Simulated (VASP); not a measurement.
Ba:

```xyz
1
Lattice="0.0000 3.2327 3.2327 3.2327 0.0000 3.2327 3.2327 3.2327 0.0000" Properties=species:S:1:pos:R:3 pbc="T T T"
Ba    0.0000    0.0000    0.0000
```

This isn't the form of Ba at room conditions, which is bcc.

```yaml
Program: VASP 6.6.1
Task: relaxation of cell and atoms
Functional: LDA
Potentials_or_basis: VASP PAW LDA potentials, release 64 (Ba_sv)
Cutoff: 600 eV
k_mesh: 5 × 5 × 5
Occupations: fermi-dirac, width 0.05 eV
Spin: no spin polarisation
```

At the start: pressure -1.5 GPa; volume 67.56 Å³/atom.

**Question.** How do energy, volume and symmetry change on relaxing?

**Answer.** Over 5 steps the energy falls by 74.9 meV/atom and the volume is 54.59 Å³/atom (-19.2 %); space group Fm-3m (No. 225, to 0.1 Å) before and after.

Step by step:
| step | energy change (eV) | largest force (eV/Å) | pressure (GPa) | volume (Å³) |
| --- | --- | --- | --- | --- |
| 1 | 0.0000 | 0.0000 | -1.54 | 67.56 |
| 2 | -0.0510 | 0.0000 | -1.03 | 61.40 |
| 3 | -0.0727 | 0.0000 | -0.35 | 56.50 |
| 4 | -0.0748 | 0.0000 | 0.04 | 54.35 |
| 5 | -0.0749 | 0.0000 | 0.00 | 54.59 |

Final structure:
```
Ba
1.0
     0.00000    3.01091    3.01091
     3.01091    0.00000    3.01091
     3.01091    3.01091    0.00000
Ba
1
Direct
  0.00000 0.00000 0.00000
```

Caveat: the volume moved by over 15 % at a fixed basis, so the end points are rough.

The LDA cell relaxation behind this took 19 s of wall time on one MPI rank of Intel Xeon 6975P-C (Granite Rapids). The command was `mpirun -np 1 vasp_std > vasp.out`. The host was shared with other jobs, which can slow a run.
